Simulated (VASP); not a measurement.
Input of a VASP 6.6.1 run:

File POSCAR:

```
ReP
1.0
   -0.0430104659      2.4252190304      2.4089214530
    2.3962701245     -0.0372253437      2.4031363308
    2.4051397552      2.4283035389     -0.0460949743
Re P
1 1
Direct
    0.5117815562      0.5101720879      0.4929686804
   -0.0117815562     -0.0101720879      0.0070313196
```

File INCAR.step1:

```
ALGO = Normal
EDIFF = 1E-4
ENCUT = 520
GGA = PE
ISMEAR = 0
LASPH = True
LCHARG = False
LREAL = False
LWAVE = True
NBANDS = 13
NELM = 100
PREC = Accurate
SIGMA = 0.05
```

INCAR.step2

```
ALGO = Normal
EDIFF = 1E-7
ENCUT = 520
ISIF = 2
ISMEAR = 0
ISTART = 1
LASPH = True
LCHARG = False
LMIXTAU = True
LREAL = False
LWAVE = False
METAGGA = R2SCAN
NBANDS = 13
NELM = 100
PREC = Accurate
SIGMA = 0.05
```

Contents of KPOINTS:

```
k-points
0
Gamma
  12 12 12
```

Potentials or basis: VASP PAW PBE potentials, release 64 (Re, P).

The run is started by

```bash
$ cat potpaw_PBE.64/Re/POTCAR potpaw_PBE.64/P/POTCAR > POTCAR
$ cp INCAR.step1 INCAR
$ mpirun -np 1 vasp_std > vasp.out
$ cp INCAR.step2 INCAR
$ mpirun -np 1 vasp_std > vasp.out
```

**Question.** Estimate the largest force.

**Answer.** 0.098 eV/Å.

**Question.** What does it give for the pressure?

**Answer.** 6.5 GPa.

**Question.** What does it give for the band gap on the k mesh?

**Answer.** Zero (bands 6 and 7 overlap by 0.90 eV).

Stress tensor (GPa, compression positive):
```
 5.89 -1.63 -2.69
-1.63  2.51 -2.22
-2.69 -2.22 11.22
```

Caveat: the cell differs from its parent crystal (atoms moved at random and the cell strained at random); the stress differs along the axes, from 3 to 11 GPa; the PAW data sets were made with another functional, which shifts forces and pressure a little; spin-orbit coupling is left out, which moves the levels of the heavy elements.

Run time: the r2SCAN single point behind this (2 atoms in its input) needed 23 min on one MPI rank of AMD EPYC 7R13 (Zen 3). The host was shared with other jobs, which can slow a run.
